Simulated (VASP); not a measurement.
## SiO2: single point with LDA

The system is SiO2.

```xyz
18
Lattice="-2.5092 4.3461 5.5095 5.0185 0.0000 5.5095 2.5092 4.3461 0.0000" Properties=species:S:1:pos:R:3 pbc="T T T"
Si    3.8230    2.0706    7.3460
Si    1.3138    6.4167    7.3460
Si    1.3138    2.2755    0.0000
Si    1.3138    2.2755    5.5095
Si    4.9002    4.3461    3.6730
Si   -0.1183    4.3461    3.6730
O     3.9465    3.2334    2.9695
O     3.9465    3.2334    8.4790
O     5.8454    3.6578    4.8060
O     0.8270    3.6578    4.8060
O     0.2450    1.8011    1.1330
O     2.7543    6.1472    6.6425
O     3.9465    5.4589    4.3765
O     3.9465    5.4589    9.8860
O     2.7543    2.5451    6.2130
O     0.2450    6.8912    6.2130
O     0.8270    5.0345    2.5400
O     0.8270    5.0345    8.0495
```

```
Program                : VASP 6.6.1
Task                   : single point
Functional             : LDA
Potentials or basis    : VASP PAW LDA potentials, release 64 (Si, O)
Cutoff                 : 600 eV
k mesh                 : 1 × 1 × 2, shifted
Occupations            : fermi-dirac, width 0.01 eV
Spin                   : no spin polarisation
Dipole correction      : no
Further INCAR settings : ALGO = Normal; EDIFF = 1e-06; NBANDS = 63; ISYM = 0
```

The pressure is -6.5 GPa. The largest force is 0.309 eV/Å and the band gap on the k mesh is 5.96 eV.

Forces on the atoms (eV/Å):
```
Si   0.018 -0.028  0.004
Si   0.018 -0.028  0.003
Si   0.015  0.027 -0.001
Si   0.015  0.027 -0.001
Si  -0.031  0.002 -0.003
Si  -0.031  0.002 -0.003
O    0.276 -0.031 -0.130
O    0.276 -0.031 -0.130
O   -0.162 -0.225 -0.124
O   -0.162 -0.225 -0.124
O   -0.112  0.256 -0.127
O   -0.112  0.256 -0.127
O    0.273  0.030  0.128
O    0.274  0.030  0.128
O   -0.113 -0.255  0.122
O   -0.113 -0.255  0.121
O   -0.165  0.226  0.132
O   -0.165  0.225  0.132
```

Levels at points of the mesh, in eV from the valence-band top:
| k point | band 44 | band 45 | band 46 | band 47 | band 48 | band 49 | band 50 | band 51 | band 52 | band 53 |
| --- | --- | --- | --- | --- | --- | --- | --- | --- | --- | --- |
| (0.25, 0.25, 0.12) | -0.49 | -0.49 | -0.35 | -0.17 | -0.07 | 5.96 | 8.08 | 8.62 | 8.66 | 8.75 |

It took 54 s on 1 thread of Intel Xeon 8481C, on a shared host, peak memory 0.28 GiB.

Caveat: the cell stands under tension; a shifted mesh leaves out Γ, where band edges can lie. A k mesh can miss the band edges.
